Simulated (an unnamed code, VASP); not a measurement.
## One calculation of Ru2C, two programs

```
CELL_PARAMETERS angstrom
3.65120 0.00000 0.00000
0.00000 3.65120 0.00000
0.00000 0.00000 2.63443
ATOMIC_POSITIONS crystal
Ru 0.50000 0.00000 0.00000
Ru 0.00000 0.50000 0.00000
C 0.00000 0.00000 0.50000
```

Alike in both runs: functional PBE; k mesh 6 × 6 × 4; occupations gaussian, width 0.2 eV; no spin polarisation.

The unnamed code relaxed the structure, and its values are those at the end. VASP's run is a single point on that final structure, the one shown.

```csv
,VASP,unnamed code
version,VASP 6.6.1,unnamed code
potentials or method,"VASP PAW PBE potentials, release 64 (Ru_pv, C)","scalar-relativistic, plane waves, PAW"
plane-wave cutoff (eV),600,420
valence electrons in the cell,32,36
```

|  | VASP | unnamed code | unnamed code less VASP |
| --- | --- | --- | --- |
| gap on the k mesh at the Fermi level (eV) | none | none | - |
| pressure (GPa) | 0.2 | 0.2 | +0.02 |

A gap of «none» marks a metal or a gap that the smearing closes. The functional is the same, so the differences come from potentials, cutoffs and numerics. VASP's potentials hold 32 valence electrons a cell and the unnamed code's 36, so a difference there can come from the potentials and not from the codes.

The k mesh is coarse, so the values compare programs but aren't converged.

Time and hardware:

- unnamed code: 39 s of wall time on 1 thread of an Intel Xeon Platinum 8259CL (Skylake/Cascade Lake), started by `dft run input.yaml --threads 1 --pin off --max-ram 2560MiB --backend cpu --events-out ev --progress --plain --runs-dir out`.

Each run was timed once on a host shared with other jobs, which can slow it. The unnamed code's time covers its whole relaxation, of 15 steps. The unnamed code was a development build. These times show the scale of the cost.
